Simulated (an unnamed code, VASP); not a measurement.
**One calculation of CaF2, two programs**

Contents of INCAR:

```
ALGO = Normal
EDIFF = 1E-6
ENCUT = 600
GGA = PS
GGA_COMPAT = False
ISIF = 2
ISMEAR = 0
LASPH = True
LCHARG = False
LREAL = False
LWAVE = False
NBANDS = 60
NELM = 120
PREC = Accurate
SIGMA = 0.05
```

KPOINTS

```
k-points
0
Gamma
  4 4 4
```

POSCAR

```
CaF2
1.0
    5.4207639070      0.0000000000      0.0000000000
    0.0000000000     -5.4207639070      0.0000000000
    0.0000000000      0.0000000000     -5.4207639070
Ca F
4 8
Direct
    0.0000000000      0.0000000000      0.0000000000
    0.5000000000      0.5000000000      0.0000000000
    0.5000000000      0.0000000000      0.5000000000
    0.0000000000      0.5000000000      0.5000000000
    0.2969598834      0.2030401166      0.2500000000
    0.7500000000      0.7500000000      0.2500000000
    0.7500000000      0.2500000000      0.7500000000
    0.2500000000      0.7500000000      0.7500000000
    0.7500000000      0.7500000000      0.7500000000
    0.2500000000      0.2500000000      0.7500000000
    0.2500000000      0.7500000000      0.2500000000
    0.7500000000      0.2500000000      0.2500000000
```

Input for the unnamed code:

```yaml
crystal:
  lattice:
    - [5.420763907, 0.0, 0.0]
    - [0.0, -5.420763907, 0.0]
    - [0.0, 0.0, -5.420763907]
  atoms:
    - { symbol: Ca, position: [0.0, 0.0, 0.0] }
    - { symbol: Ca, position: [0.5, 0.5, 0.0] }
    - { symbol: Ca, position: [0.5, 0.0, 0.5] }
    - { symbol: Ca, position: [0.0, 0.5, 0.5] }
    - { symbol: F, position: [0.2969598834, 0.2030401166, 0.25] }
    - { symbol: F, position: [0.75, 0.75, 0.25] }
    - { symbol: F, position: [0.75, 0.25, 0.75] }
    - { symbol: F, position: [0.25, 0.75, 0.75] }
    - { symbol: F, position: [0.75, 0.75, 0.75] }
    - { symbol: F, position: [0.25, 0.25, 0.75] }
    - { symbol: F, position: [0.25, 0.75, 0.25] }
    - { symbol: F, position: [0.75, 0.25, 0.25] }
basis:
  ecutwfc: 420
kpoints:
  mp_grid: { grid: [4, 4, 4] }
hamiltonian:
  xc: pbesol
scf:
  occupations: { method: gaussian, width: 0.05 }
output:
  forces: true
  stress: true
  eigenvalues: true
```

Alike in both runs: task single point; functional PBEsol; k mesh 4 × 4 × 4; occupations gaussian, width 0.05 eV; no spin polarisation.

|  | VASP | unnamed code |
| --- | --- | --- |
| version | VASP 6.6.1 | unnamed code |
| potentials or method | VASP PAW PBE potentials, release 64 (Ca_sv, F) | scalar-relativistic, plane waves, PAW |
| plane-wave cutoff (eV) | 600 | 420 |
| valence electrons in the cell | 96 | 96 |

The unnamed code gave:

- gap on the k mesh at the Fermi level (eV): 7.13
- least direct gap on the mesh (eV): 7.13
- pressure (GPa): 1.0
- traceless stress, the component that is largest in VASP (GPa): -0.94
- rms of the force components (eV/Å): 0.475

Task: What did VASP give for the same quantities?

Result: gap on the k mesh at the Fermi level (eV): 7.11; least direct gap on the mesh (eV): 7.11; pressure (GPa): 1.2; traceless stress, the component that is largest in VASP (GPa): -1.01; rms of the force components (eV/Å): 0.489.

VASP's potentials were made for PBE, not for PBEsol. Atom by atom the forces differ by 0.016 eV/Å (rms over components).

Time and hardware:

|  | unnamed code | VASP |
| --- | --- | --- |
| wall time | 5 s | not given |
| run on | 1 thread | 1 core |
| processor | AMD EPYC 9R45 (Zen 5) | virtual AMD Turin |
| launch command | `dft run input.yaml --threads 1 --pin off --max-ram 2560MiB --backend cpu --events-out ev --progress --plain --runs-dir out` | `mpirun -np 1 vasp_std > vasp.out` |

Each run was timed once on a host shared with other jobs, which can slow it. A run may also have computed things that aren't shown. The unnamed code was a development build. These times show the scale of the cost.
